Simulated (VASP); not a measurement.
# Zr2BN3 (P-3m1) in VASP: a series of runs, part 3 of 3

VASP 6.6.1. The steps go on from the part before.

### Step 6. Single point, PBE

INCAR reads:

```
ALGO = Normal
EDIFF = 1E-7
ENCUT = 520
GGA = PE
ISIF = 2
ISMEAR = 0
LASPH = T
LCHARG = F
LREAL = F
LWAVE = F
NBANDS = 54
NELM = 60
PREC = Accurate
SIGMA = 0.2
```

KPOINTS reads:

```
k-points
0
Gamma
  12 12 2
```

POSCAR reads:

```
Zr2BN3
1.0
    3.0520519941      0.0000000000      0.0000000000
   -1.5260259971      2.6431545605      0.0000000000
    0.0000000000      0.0000000000     15.1011805479
Zr B N
4 2 6
Direct
    0.3333333333      0.6666666667      0.3384941427
    0.3333333333      0.6666666667      0.8384941427
    0.6666666667      0.3333333333      0.1615058573
    0.6666666667      0.3333333333      0.6615058573
    0.0000000000      0.0000000000      0.0000000000
    0.0000000000      0.0000000000      0.5000000000
    0.3333333333      0.6666666667      0.0633150204
    0.3333333333      0.6666666667      0.5633150204
    0.6666666667      0.3333333333      0.4366849796
    0.6666666667      0.3333333333      0.9366849796
    0.0000000000      0.0000000000      0.2500000000
    0.0000000000      0.0000000000      0.7500000000
```

Potentials or basis: VASP PAW PBE potentials, release 64 (Zr_sv, B, N).

The run is started by

```bash
$ cat potpaw_PBE.64/Zr_sv/POTCAR potpaw_PBE.64/B/POTCAR potpaw_PBE.64/N/POTCAR > POTCAR
$ mpirun -np 1 vasp_std > vasp.out
```

OUTCAR:

```text
EDIFF = 1E-7
   ENCUT = 520
   GGA = PE
   ISIF = 2
   ISMEAR = 0
   LASPH = T
   LREAL = F
   NELM = 60
   PREC = Accurate

 ion  position               nearest neighbor table
   1  0.333  0.667  0.338-  11 2.21  11 2.21  11 2.21   9 2.30   9 2.30   9 2.30   6 3.01   6 3.01
                             6 3.01   3 3.20   3 3.20   3 3.20
   2  0.333  0.667  0.838-  12 2.21  12 2.21  12 2.21  10 2.30  10 2.30  10 2.30   5 3.01   5 3.01
                             5 3.01   4 3.20   4 3.20   4 3.20
   3  0.667  0.333  0.162-  11 2.21  11 2.21  11 2.21   7 2.30   7 2.30   7 2.30   5 3.01   5 3.01
                             5 3.01   1 3.20   1 3.20   1 3.20
   4  0.667  0.333  0.662-  12 2.21  12 2.21  12 2.21   8 2.30   8 2.30   8 2.30   6 3.01   6 3.01
                             6 3.01   2 3.20   2 3.20   2 3.20
   5  0.000  0.000  0.000-   2 3.01   3 3.01   2 3.01   3 3.01   3 3.01   2 3.01
   6  0.000  0.000  0.500-   1 3.01   4 3.01   1 3.01   4 3.01   4 3.01   1 3.01
   7  0.333  0.667  0.063-   3 2.30   3 2.30   3 2.30
   8  0.333  0.667  0.563-   4 2.30   4 2.30   4 2.30
   9  0.667  0.333  0.437-   1 2.30   1 2.30   1 2.30
  10  0.667  0.333  0.937-   2 2.30   2 2.30   2 2.30
  11  0.000  0.000  0.250-   1 2.21   3 2.21   1 2.21   3 2.21   3 2.21   1 2.21
  12  0.000  0.000  0.750-   2 2.21   4 2.21   2 2.21   4 2.21   4 2.21   2 2.21
[... 7 lines left out ...]
 A1 = (   3.0520519941,   0.0000000000,   0.0000000000)
 A2 = (  -1.5260259971,   2.6431545605,   0.0000000000)
 A3 = (   0.0000000000,   0.0000000000,  15.1011805479)

Analysis of symmetry for initial positions (statically):
=====================================================================
 Subroutine PRICEL returns following result:

  LATTYP: Found a hexagonal cell.
 ALAT       =     3.0520519941
 C/A-ratio  =     2.4739389396

  Lattice vectors:

 A1 = (   3.0520519941,   0.0000000000,   0.0000000000)
 A2 = (  -1.5260259971,   2.6431545605,   0.0000000000)
 A3 = (   0.0000000000,   0.0000000000,   7.5505902740)

   2 primitive cells build up your supercell.

 Routine SETGRP: Setting up the symmetry group for a
 hexagonal supercell.

 Subroutine GETGRP returns: Found 12 space group operations
 (whereof 12 operations were pure point group operations)
 out of a pool of 24 trial point group operations.

The static configuration has the point symmetry D_3d.

Analysis of symmetry for dynamics (positions and initial velocities):
=====================================================================
 Subroutine PRICEL returns following result:

  LATTYP: Found a hexagonal cell.
 ALAT       =     3.0520519941
 C/A-ratio  =     2.4739389396

  Lattice vectors:

 A1 = (   3.0520519941,   0.0000000000,   0.0000000000)
 A2 = (  -1.5260259971,   2.6431545605,   0.0000000000)
 A3 = (   0.0000000000,   0.0000000000,   7.5505902740)

   2 primitive cells build up your supercell.

 Routine SETGRP: Setting up the symmetry group for a
 hexagonal supercell.

 Subroutine GETGRP returns: Found 12 space group operations
 (whereof 12 operations were pure point group operations)
 out of a pool of 24 trial point group operations.

The dynamic configuration has the point symmetry D_3d.

 Subroutine INISYM returns: Found 12 space group operations
 (whereof 12 operations are pure point group operations),
 and found     2 'primitive' translations
[... 87 lines left out ...]
   total plane-waves  NPLWV =  64512
   dimension x,y,z NGX =    24 NGY =   24 NGZ =  112
   dimension x,y,z NGXF=    48 NGYF=   48 NGZF=  224
   ions per type =               4   2   6
   NGX,Y,Z   is equivalent  to a cutoff of  13.07, 13.07, 12.33 a.u.
   NGXF,Y,Z  is equivalent  to a cutoff of  26.15, 26.15, 24.66 a.u.
 SYSTEM =  unknown system
   PREC   = accura    normal or accurate (medium, high low for compatibility)
   ISTART =      0    job   : 0-new  1-cont  2-samecut
   ICHARG =      2    charge: 1-file 2-atom 10-const
   ISPIN  =      1    spin polarized calculation?
   LNONCOLLINEAR =      F non collinear calculations
   LSORBIT =      F    spin-orbit coupling
   LASPH  =      T    aspherical Exc in radial PAW
   ENCUT  =  520.0 eV  38.22 Ry    6.18 a.u.   5.67  5.67 28.08*2*pi/ulx,y,z
   NELM   =     60;   NELMIN=  2; NELMDL= -5     # of ELM steps
   EDIFF  = 0.1E-06   stopping-criterion for ELM
   LREAL  =      F    real-space projection
   EDIFFG = 0.1E-05   stopping-criterion for IOM
   NSW    =      0    number of steps for IOM
   IBRION =     -1    ionic relax: 0-MD 1-quasi-New 2-CG
   NFREE  =      0    steps in history (QN), initial steepest desc. (CG)
   ISIF   =      2    stress and relaxation
   ISYM   =      2    0-nonsym 1-usesym 2-fastsym
   POTIM  = 0.5000    time-step for ionic-motion
   TEBEG  =    0.0;   TEEND  =   0.0 temperature during run
   PSTRESS=    0.0 pullay stress
   NELECT =      84.0000    total number of electrons
   NUPDOWN=      -1.0000    fix difference up-down
   EMIN   =  10.00;   EMAX   =-10.00  energy-range for DOS
   EFERMI =   0.00;   METHOD = LEGACY
   ISMEAR =     0;   SIGMA  =   0.20  broadening in eV -4-tet -1-fermi 0-gaus
   EFERMI_NEDOS =   21; number of points for ismear=-14 and -15
   IALGO  =     38    algorithm
   IMIX   =      4    mixing-type and parameters
     AMIX     =   0.40;   BMIX     =  1.00
     AMIX_MAG =   1.60;   BMIX_MAG =  1.00
  volume/ion in A,a.u.               =      10.15        68.51
  Fermi-wavevector in a.u.,A,eV,Ry     =   1.446304  2.733117 28.460586  2.091794
  Thomas-Fermi vector in A             =   2.564387
   LORBIT       =      0    0 simple, 1 ext, 2 COOP (PROOUT), +10 PAW based schemes
   GGA     = PE    functional components
   LHFCALC =     F    Hartree Fock is set to
   AEXX    =    0.0000 exact exchange contribution
   IVDW    =     0    specifies the selected vdW correction
   LEPSILON=     F    determine dielectric tensor
   LRPA    =     F    only Hartree local field effects (RPA)
 non-spin polarized calculation
 Gauss-broadening in eV      SIGMA  =   0.20
  energy-cutoff  :      520.00
  volume of cell :      121.82
 maximum number of plane-waves:      3302
 NGX is ok and might be reduce to    24

 number of electron      83.9999993 magnetization

 Free energy of the ion-electron system (eV)
  ---------------------------------------------------
  ext. energy  EPLUGINS =         0.00000000
  ---------------------------------------------------
  free energy    TOTEN  =      -103.49458679 eV

  energy without entropy =     -103.45126184  energy(sigma->0) =     -103.47292431

 E-fermi :  11.2167     XC(G=0): -12.6016

 val. band max:       11.2013362220   @ k =   0.0833  -0.0000   0.0000
 cond. band min:      11.2303724825   @ k =   0.2500   0.2500   0.0000
 fundamental gap:      0.0290362605
 Fermi energy:        11.2166729598

 k-point     1 :       0.0000    0.0000    0.0000
  band No.  band energies     occupation
      1     -38.2584      2.00000
      2     -38.2582      2.00000
      3     -38.1695      2.00000
      4     -38.1693      2.00000
      5     -17.0005      2.00000
      6     -16.9844      2.00000
[... 1357 lines left out ...]
     53      14.7052      0.00000
     54      15.0627      0.00000

 [... further k-points ...]

------------------------ aborting loop because EDIFF is reached ----------------------------------------

  FORCE on cell =-STRESS in cart. coord.  units (eV):
  Direction    XX          YY          ZZ          XY          YZ          ZX
  --------------------------------------------------------------------------------------
  -------------------------------------------------------------------------------------
  Total        0.1785855      0.1785855      0.2728780     -0.0000000      0.0000000      0.0000000
  in kB        2.3487210      2.3487210      3.5888362     -0.0000000      0.0000000      0.0000000
  external PRESSURE =       2.7620928 kB  Pullay stress =       0.0000000 kB

 VOLUME and BASIS-vectors are now :
 -----------------------------------------------------------------------------
  energy-cutoff  :      520.00
  volume of cell :      121.82
      direct lattice vectors                 reciprocal lattice vectors
     3.052051994  0.000000000  0.000000000     0.327648416  0.189167901  0.000000000
    -1.526025997  2.643154561  0.000000000     0.000000000  0.378335802  0.000000000
     0.000000000  0.000000000 15.101180548     0.000000000  0.000000000  0.066219988

 POSITION                                       TOTAL-FORCE (eV/Angst)
 -----------------------------------------------------------------------------------
     -0.00000      1.76210      5.11166         0.000000     -0.000000      0.005565
     -0.00000      1.76210     12.66225        -0.000000      0.000000      0.005565
      1.52603      0.88105      2.43893         0.000000     -0.000000     -0.005565
      1.52603      0.88105      9.98952         0.000000      0.000000     -0.005565
      0.00000      0.00000      0.00000         0.000000     -0.000000     -0.000000
      0.00000      0.00000      7.55059         0.000000     -0.000000     -0.000000
     -0.00000      1.76210      0.95613        -0.000000     -0.000000     -0.008923
     -0.00000      1.76210      8.50672        -0.000000     -0.000000     -0.008923
      1.52603      0.88105      6.59446         0.000000      0.000000      0.008923
      1.52603      0.88105     14.14505         0.000000      0.000000      0.008923
      0.00000      0.00000      3.77530         0.000000     -0.000000      0.000000
      0.00000      0.00000     11.32589         0.000000     -0.000000      0.000000
 -----------------------------------------------------------------------------------
    total drift:                                0.000000      0.000000      0.000000

  FREE ENERGIE OF THE ION-ELECTRON SYSTEM (eV)
  ---------------------------------------------------
  free  energy   TOTEN  =      -103.4945867892 eV

  energy  without entropy=     -103.4512618404  energy(sigma->0) =     -103.47292431
```

Wall time 2.4 min (1 thread of Intel Xeon 6975P-C (Granite Rapids), shared host); peak memory 0.35 GiB.

What came out:

| Item | Value |
| --- | --- |
| Free energy | -103.4946 eV |
| Pressure | 0.3 GPa |
| Largest force | 0.009 eV/Å |
| Band gap on the k mesh | zero (bands 42 and 43 overlap by 1.19 eV) |

Forces on the atoms (eV/Å):
```
Zr   0.000  0.000  0.006
Zr   0.000  0.000  0.006
Zr   0.000  0.000 -0.006
Zr   0.000  0.000 -0.006
B    0.000  0.000  0.000
B    0.000  0.000  0.000
N    0.000  0.000 -0.009
N    0.000  0.000 -0.009
N    0.000  0.000  0.009
N    0.000  0.000  0.009
N    0.000  0.000  0.000
N    0.000  0.000  0.000
```

Stress tensor (GPa, compression positive):
```
0.23 0.00 0.00
0.00 0.23 0.00
0.00 0.00 0.36
```

### Step 7. Summary

```csv
task,spin,cell,k mesh,cutoff (eV),smearing,gap on the mesh (eV),pressure (GPa),largest force (eV/Å)
single point,collinear,"a = 3.053, b = 3.053, c = 7.529 Å, angles 90.0, 90.0, 120.0°, 6 atoms, atomic positions A",6 × 6 × 2,520,gaussian 0.1 eV,none,0.3,0.08
single point,off,"a = 3.052, b = 3.052, c = 7.551 Å, angles 90.0, 90.0, 120.0°, 6 atoms, atomic positions B",12 × 12 × 6,520,gaussian 0.1 eV,none,0.2,0.01
relaxation of cell and atoms,off,"relaxed from a = 3.027, b = 3.027, c = 7.388 Å, angles 90.0, 90.0, 120.0°, 6 atoms, atomic positions C",6 × 6 × 4,600,gaussian 0.1 eV,none,0.0,0.03
single point,off,"a = 3.052, b = 3.052, c = 15.101 Å, angles 90.0, 90.0, 120.0°, 12 atoms, atomic positions D",12 × 12 × 2,520,gaussian 0.2 eV,none,0.3,0.01
```

Alike in all rows: level PBE; potentials or basis VASP PAW PBE potentials, release 64 (Zr_sv, B, N).

Caveats: some runs use coarse meshes.

Total energies depend on the potentials used, so only differences within one code and one set of settings carry meaning.

The gap in the log of VASP goes by the Fermi energy; the results here count the filled bands.